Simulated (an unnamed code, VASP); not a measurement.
One calculation of ZnInGaO4, two programs

```xyz
7
Lattice="1.6803 0.9701 8.7134 -1.6803 0.9701 8.7134 0.0000 -1.9403 8.7134" Properties=species:S:1:pos:R:3 pbc="T T T"
Zn    0.0000    0.0000    5.7086
In    0.0000    0.0000    0.0724
Ga    0.0000    0.0000   20.5732
O     0.0000    0.0000    7.7151
O     0.0000    0.0000   18.5951
O     0.0000    0.0000    3.1817
O     0.0000    0.0000   22.5747
```

Alike in both runs: task single point; functional RPBE; k mesh 6 × 6 × 6; occupations gaussian, width 0.1 eV; no spin polarisation.

```csv
,VASP,unnamed code
version,VASP 6.6.1,unnamed code
potentials or method,"VASP PAW PBE potentials, release 64 (Zn, In_d, Ga_d, O)","scalar-relativistic, plane waves, PAW"
plane-wave cutoff (eV),600,420
valence electrons in the cell,62,62
```

```tsv
	VASP	unnamed code	unnamed code less VASP
gap on the k mesh at the Fermi level (eV)	1.14	1.17	+0.024
least direct gap on the mesh (eV)	1.14	1.17	+0.024
pressure (GPa)	4.1	3.7	-0.39
rms of the force components (eV/Å)	0.027	0.027	-0.0001
```

VASP's potentials were made for PBE, not for RPBE. Atom by atom the forces differ by 0.004 eV/Å (rms over components). The functional is the same, so the differences come from potentials, cutoffs and numerics.

Cost of the runs:

|  | VASP | unnamed code |
| --- | --- | --- |
| wall time | not given | 1.6 s |
| run on | 1 core | 4 threads |
| processor | virtual AMD Turin | Intel Xeon 6975P-C (Granite Rapids) |
| launch command | `mpirun -np 1 vasp_std > vasp.out` | `dft run input.yaml --threads 4 --pin off --max-ram 12288MiB --backend cpu --events-out ev --progress --plain --runs-dir out` |

Each run was timed once on a shared host, so it is rough. A run may also have computed things that aren't shown. The unnamed code was a development build. These times show the scale of the cost.
